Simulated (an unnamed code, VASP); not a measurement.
# Two plane-wave programs on Mg7VO8

```xyz
16
Lattice="0.0000 4.2136 4.2136 4.2136 0.0000 4.2136 4.2136 4.2136 0.0000" Properties=species:S:1:pos:R:3 pbc="T T T"
V     8.4272    4.2136    4.2136
Mg    2.1068    2.1068    0.0000
Mg    2.1068    0.0000    2.1068
Mg    4.2136    2.1068    2.1068
Mg    0.0000    2.1068    2.1068
Mg    2.1068    4.2136    2.1068
Mg    2.1068    2.1068    4.2136
Mg    4.2136    4.2136    4.2136
O     2.1068    2.1068    2.1068
O     4.2136    4.2136    2.1366
O     4.2136    2.1366    4.2136
O     6.2906    4.2136    4.2136
O     2.1366    4.2136    4.2136
O     4.2136    6.2906    4.2136
O     4.2136    4.2136    6.2906
O     6.3204    6.3204    6.3204
```

Alike in both runs: task single point; functional PBEsol; k mesh 4 × 4 × 4; occupations gaussian, width 0.05 eV; collinear spin; Hubbard terms V d U = 3.0 eV.

|  | VASP | unnamed code |
| --- | --- | --- |
| version | VASP 6.6.1 | unnamed code |
| potentials or method | VASP PAW PBE potentials, release 64 (V_sv, Mg, O) | scalar-relativistic, plane waves, PAW |
| plane-wave cutoff (eV) | 520 | 420 |
| valence electrons in the cell | 75 | 131 |

```tsv
	VASP	unnamed code	unnamed code less VASP
gap on the k mesh at the Fermi level (eV)	1.73	2.14	+0.405
least direct gap on the mesh (eV)	2.20	2.68	+0.475
pressure (GPa)	1.9	2.0	+0.14
rms of the force components (eV/Å)	0.027	0.000	-0.0269
net moment per atom (μB)	0.19	0.19	0.000
size of the moment on the site where the two differ most (μB)	2.63	2.19	-0.444
```

VASP's potentials were made for PBE, not for PBEsol. Site moments also hang on the region over which each program counts them. The programs project onto different local orbitals, so the same U acts differently, and such runs can settle in different states. Atom by atom the forces differ by 0.027 eV/Å (rms over components). VASP's potentials hold 75 valence electrons a cell and the unnamed code's 131, so a difference there can come from the potentials and not from the codes.

How long it took:

- unnamed code: 14 s of wall time on 4 threads of an Arm Neoverse N1, started by `dft run input.yaml --threads 4 --pin off --max-ram 8192MiB --backend cpu --events-out ev --progress --plain --runs-dir out`.

Each time is that of a single run on a host shared with other jobs, which can slow it. A run may also have computed things that aren't shown. The unnamed code was a development build. These times show the scale of the cost.
